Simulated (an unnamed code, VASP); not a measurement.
**One calculation of TaN, two programs**

```
Ta N
1.0
     2.93800    0.00000    0.00000
    -1.46900    2.54438    0.00000
     0.00000    0.00000    2.88300
Ta N
1 1
Cartesian
  0.0000 1.6963 1.4415
  -0.0577 -0.0577 -0.0577
```

Change from the starting cell: all N atoms moved -0.100 Å, as atom 2 along Cartesian [1 1 1].

Alike in both runs: task single point; functional PBEsol; k mesh 18 × 18 × 16; occupations gaussian, width 0.15 eV; no spin polarisation.

|  | VASP | unnamed code |
| --- | --- | --- |
| version | VASP 6.6.1 | unnamed code |
| potentials or method | VASP PAW PBE potentials, release 64 (Ta_pv, N) | scalar-relativistic, plane waves, PAW |
| plane-wave cutoff (eV) | 520 | 420 |
| valence electrons in the cell | 16 | 18 |

```csv
,VASP,unnamed code,unnamed code less VASP
gap on the k mesh at the Fermi level (eV),none,none,-
pressure (GPa),-2.4,-3.2,-0.79
"traceless stress, the component that is largest in VASP (GPa)",1.38,1.36,-0.014
rms of the force components (eV/Å),0.797,0.790,-0.0064
```

VASP's potentials were made for PBE, not for PBEsol. Atom by atom the forces differ by 0.006 eV/Å (rms over components). A gap of «none» marks a metal or a gap that the smearing closes. VASP's potentials hold 16 valence electrons a cell and the unnamed code's 18, so a difference there can come from the potentials and not from the codes.

Spin-orbit coupling is off throughout.

Time and hardware:

|  | VASP | unnamed code |
| --- | --- | --- |
| wall time | not given | 126 s |
| run on | 1 core | 1 thread |
| processor | virtual AMD Turin | Intel Xeon at 2.5 GHz (Skylake/Cascade Lake) |
| launch command | `mpirun -np 1 vasp_std > vasp.out` | `dft run input.yaml --threads 1 --pin off --max-ram 2560MiB --backend cpu --events-out ev --progress --plain --runs-dir out` |

Each time is that of a single run on a host shared with other jobs, which can slow it. A time includes anything else that the run computed. The unnamed code was a development build.
